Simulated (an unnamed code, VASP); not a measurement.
## One calculation of AlGa3Sb4, two programs

The input INCAR:

```
ALGO = Normal
EDIFF = 1E-6
ENCUT = 520
GGA = PE
ISIF = 2
ISMEAR = 0
LASPH = True
LCHARG = True
LELF = True
LREAL = False
LVHAR = True
LWAVE = False
NBANDS = 41
NELM = 60
PREC = Accurate
SIGMA = 0.1
```

The input KPOINTS:

```
k-points
0
Gamma
  6 6 2
```

The input POSCAR:

```
AlGa3Sb4
1.0
    4.3817240000      0.0000000000      0.0000000000
   -2.1908620000      3.7946843000      0.0000000000
    0.0000000000      0.0000000000     14.4417123000
Al Ga Sb
1 3 4
Direct
    0.3333333000      0.6666667000      0.4997970000
    0.6666667000      0.3333333000      0.2500880000
    0.6666667000      0.3333333000      0.7505770000
    0.3333333000      0.6666667000      0.0002280000
    0.6666667000      0.3333333000      0.4370860000
    0.6666667000      0.3333333000      0.9374360000
    0.3333333000      0.6666667000      0.1872400000
    0.3333333000      0.6666667000      0.6873480000
```

Input for the unnamed code:

```yaml
crystal:
  lattice:
    - [4.381724, 0.0, 0.0]
    - [-2.190862, 3.7946843, 0.0]
    - [0.0, 0.0, 14.4417123]
  atoms:
    - { symbol: Al, position: [0.3333333, 0.6666667, 0.499797] }
    - { symbol: Ga, position: [0.6666667, 0.3333333, 0.250088] }
    - { symbol: Ga, position: [0.6666667, 0.3333333, 0.750577] }
    - { symbol: Ga, position: [0.3333333, 0.6666667, 0.000228] }
    - { symbol: Sb, position: [0.6666667, 0.3333333, 0.437086] }
    - { symbol: Sb, position: [0.6666667, 0.3333333, 0.937436] }
    - { symbol: Sb, position: [0.3333333, 0.6666667, 0.18724] }
    - { symbol: Sb, position: [0.3333333, 0.6666667, 0.687348] }
basis:
  ecutwfc: 420
kpoints:
  mp_grid: { grid: [6, 6, 2] }
hamiltonian:
  xc: pbe
scf:
  occupations: { method: gaussian, width: 0.1 }
  lower_state_search: "off"
output:
  forces: true
  stress: true
  eigenvalues: true
```

Alike in both runs: task single point; functional PBE; k mesh 6 × 6 × 2; occupations gaussian, width 0.1 eV; no spin polarisation.

|  | VASP | unnamed code |
| --- | --- | --- |
| version | VASP 6.6.1 | unnamed code |
| potentials or method | VASP PAW PBE potentials, release 64 (Al, Ga_d, Sb) | scalar-relativistic, plane waves, PAW |
| plane-wave cutoff (eV) | 520 | 420 |
| valence electrons in the cell | 62 | 102 |

|  | VASP | unnamed code | unnamed code less VASP |
| --- | --- | --- | --- |
| gap on the k mesh at the Fermi level (eV) | none | none | - |
| pressure (GPa) | 0.2 | 0.1 | -0.10 |
| traceless stress, the component that is largest in VASP (GPa) | -0.12 | -0.12 | +0.002 |
| rms of the force components (eV/Å) | 0.006 | 0.006 | -0.0009 |

Atom by atom the forces differ by 0.003 eV/Å (rms over components). A gap of «none» marks a metal or a gap that the smearing closes. VASP's potentials hold 62 valence electrons a cell and the unnamed code's 102, so a difference there can come from the potentials and not from the codes.

Neither program's run includes spin-orbit coupling.

How long it took:

- unnamed code: 7.7 s of wall time on 4 threads of an AMD EPYC 7R43 (Zen 3), started by `dft run input.yaml --threads 4 --pin off --max-ram 8192MiB --backend cpu --events-out ev --progress --plain --runs-dir out`.

Each run was timed once on a host shared with other jobs, which can slow it. A run may also have computed things that aren't shown. The unnamed code was a development build.
